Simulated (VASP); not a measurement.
A run of VASP 6.6.1 is set up as follows.

Contents of INCAR:

```
SYSTEM = Cs3CdBr5
PREC = Accurate ; ENCUT = 520
EDIFF = 1E-6 ; ISMEAR = -1
SIGMA = 0.02 ; LREAL = Auto
LASPH = .True. ; NELM = 80
ALGO = Normal ; ISIF = 2
LWAVE = .False. ; LCHARG = .True.
GGA = PE ; LELF = .True.
LVHAR = .True. ; NBANDS = 89
LUSENCCL = .False.
```

The input KPOINTS:

```
regular mesh
0
Gamma
  4 4 4
  0 0 0
```

Contents of POSCAR:

```
Cs3CdBr5
1.0
   -4.8164614449      4.8164614449      7.9905265053
    4.8164614449     -4.8164614449      7.9905265053
    4.8164614449      4.8164614449     -7.9905265053
Cs Cd Br
6 2 10
Direct
    0.1565866426      0.6565866426      0.8131732852
    0.8434133574      0.3434133574      0.1868267148
    0.6565866426      0.8434133574      0.5000000000
    0.3434133574      0.1565866426      0.5000000000
    0.7500000000      0.7500000000      0.0000000000
    0.2500000000      0.2500000000      0.0000000000
    0.2500000000      0.7500000000      0.5000000000
    0.7500000000      0.2500000000      0.5000000000
    0.8023425778      0.3023425778      0.8027037190
    0.4996388588      0.9996388588      0.1972962810
    0.3023425778      0.4996388588      0.5000000000
    0.9996388588      0.8023425778      0.5000000000
    0.1976574222      0.6976574222      0.1972962810
    0.5003611412      0.0003611412      0.8027037190
    0.6976574222      0.5003611412      0.5000000000
    0.0003611412      0.1976574222      0.5000000000
    0.0000000000      0.0000000000      0.0000000000
    0.5000000000      0.5000000000      0.0000000000
```

Potentials or basis: VASP PAW PBE potentials, release 64 (Cs_sv, Cd, Br).

Run with:

```console
$ cat potpaw_PBE.64/Cs_sv/POTCAR potpaw_PBE.64/Cd/POTCAR potpaw_PBE.64/Br/POTCAR > POTCAR
$ mpirun -np 1 vasp_std > vasp.out
```

Task: What does it give for the band gap on the k mesh?

Result: 3.12 eV (least direct gap 3.14 eV).

Task: What does it give for the pressure?

Result: 0.8 GPa.

Forces on the atoms (eV/Å):
```
Cs   0.016  0.016  0.000
Cs  -0.016 -0.016  0.000
Cs  -0.016  0.016  0.000
Cs   0.016 -0.016  0.000
Cs   0.000  0.000  0.000
Cs   0.000  0.000  0.000
Cd   0.000  0.000  0.000
Cd   0.000  0.000  0.000
Br   0.065  0.065 -0.065
Br  -0.065 -0.065 -0.065
Br  -0.065  0.065 -0.065
Br   0.065 -0.065 -0.065
Br  -0.065 -0.065  0.065
Br   0.065  0.065  0.065
Br   0.065 -0.065  0.065
Br  -0.065  0.065  0.065
Br   0.000  0.000  0.000
Br   0.000  0.000  0.000
```

Caveat: spin-orbit coupling is left out, which moves the levels of the heavy elements. A k mesh can miss the band edges.

Timing: the PBE single point behind this (18 atoms in its input) took 3.3 min (wall time) on one NVIDIA H100 GPU, with one MPI rank of AMD EPYC 7R13 (Zen 3). The host and GPU were shared, so the time is rough.
